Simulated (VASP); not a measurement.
**Al6NiPt5: single point with PBE**

Al6NiPt5:

```xyz
12
Lattice="4.4200 0.0000 0.0000 0.0000 4.4200 0.0000 0.0000 0.0000 8.8322" Properties=species:S:1:pos:R:3 pbc="T T T"
Al    2.2100    0.0000    0.0000
Al    2.2100    0.0000    3.0039
Al    2.2100    0.0000    5.8283
Al    0.0000    2.2100    0.0000
Al    0.0000    2.2100    3.0039
Al    0.0000    2.2100    5.8283
Ni    0.0000    0.0000    4.4161
Pt    2.2100    2.2100    1.4300
Pt    2.2100    2.2100    4.4161
Pt    2.2100    2.2100    7.4022
Pt    0.0000    0.0000    1.5714
Pt    0.0000    0.0000    7.2608
```

```yaml
Program: VASP 6.6.1
Task: single point
Functional: PBE
Potentials_or_basis: VASP PAW PBE potentials, release 64 (Al, Ni, Pt)
Cutoff: 520 eV
k_mesh: 4 × 4 × 2
Occupations: gaussian, width 0.1 eV
Spin: collinear spin, ferromagnetic start
Starting_moments: "[0.0, 0.0, 0.0, 0.0, 0.0, 0.0, 2.0, 0.0, 0.0, 0.0, 0.0, 0.0] μB"
Dipole_correction: no
Further_INCAR_settings: ALGO = Normal; EDIFF = 1e-07; NBANDS = 55
```

```
Pressure                                              : -0.2 GPa
Largest force                                         : 0.023 eV/Å
Band gap on the k mesh                                : zero (filled and empty bands overlap)
Net moment                                            : 0.00 μB per cell
Valence electrons inside the program's atomic spheres : Al 0.72, 0.73 (each value once); Ni 9.29; Pt 9.50, 9.58, 9.49 (each value once)
```

Forces on the atoms (eV/Å):
```
Al   0.000  0.000  0.000
Al   0.000  0.000 -0.009
Al   0.000  0.000  0.009
Al   0.000  0.000  0.000
Al   0.000  0.000 -0.009
Al   0.000  0.000  0.009
Ni   0.000  0.000  0.000
Pt   0.000  0.000  0.011
Pt   0.000  0.000  0.000
Pt   0.000  0.000 -0.011
Pt   0.000  0.000  0.023
Pt   0.000  0.000 -0.023
```

Levels at points of the mesh, in eV from the Fermi level:
Spin up:
```tsv
k point	band 36	band 37	band 38	band 39	band 40	band 41
(0.00, 0.00, 0.00)	-0.20	0.07	0.55	0.55	0.57	0.57
(0.50, 0.00, 0.00)	-1.87	0.66	0.99	1.01	1.57	1.59
(0.50, 0.50, 0.00)	-1.65	-1.31	-1.26	-1.12	-1.04	-0.96
(0.00, 0.00, 0.50)	-1.14	-1.14	-0.38	0.54	0.67	0.96
(0.50, 0.00, 0.50)	-1.47	-0.38	-0.24	1.30	1.71	1.78
(0.50, 0.50, 0.50)	-1.75	-1.33	-1.30	-1.16	-1.07	-1.02
```
Spin down:
| k point | band 34 | band 35 | band 36 | band 37 | band 38 | band 39 | band 40 | band 41 | band 42 | band 43 |
| --- | --- | --- | --- | --- | --- | --- | --- | --- | --- | --- |
| (0.00, 0.00, 0.00) | -1.52 | -1.14 | -0.20 | 0.07 | 0.55 | 0.55 | 0.57 | 0.57 | 0.83 | 1.04 |
| (0.50, 0.00, 0.00) | -1.95 | -1.87 | -1.87 | 0.66 | 0.99 | 1.01 | 1.57 | 1.59 | 1.86 | 1.88 |
| (0.50, 0.50, 0.00) | -2.01 | -1.65 | -1.65 | -1.31 | -1.26 | -1.12 | -1.04 | -0.96 | -0.94 | 2.99 |
| (0.00, 0.00, 0.50) | -1.18 | -1.18 | -1.14 | -1.14 | -0.38 | 0.54 | 0.67 | 0.96 | 1.82 | 1.82 |
| (0.50, 0.00, 0.50) | -2.02 | -1.67 | -1.47 | -0.38 | -0.24 | 1.30 | 1.71 | 1.78 | 1.82 | 1.93 |
| (0.50, 0.50, 0.50) | -2.01 | -1.75 | -1.75 | -1.33 | -1.30 | -1.16 | -1.07 | -1.02 | -0.97 | 1.31 |

Wall time 5.3 min on 1 thread of Intel(R) Xeon(R) Platinum 8488C (Sapphire Rapids), on a shared host, peak memory 0.45 GiB.

Caveat: the moments typed at the start vanished in this run; spin-orbit coupling is left out, which moves the levels of the heavy elements.
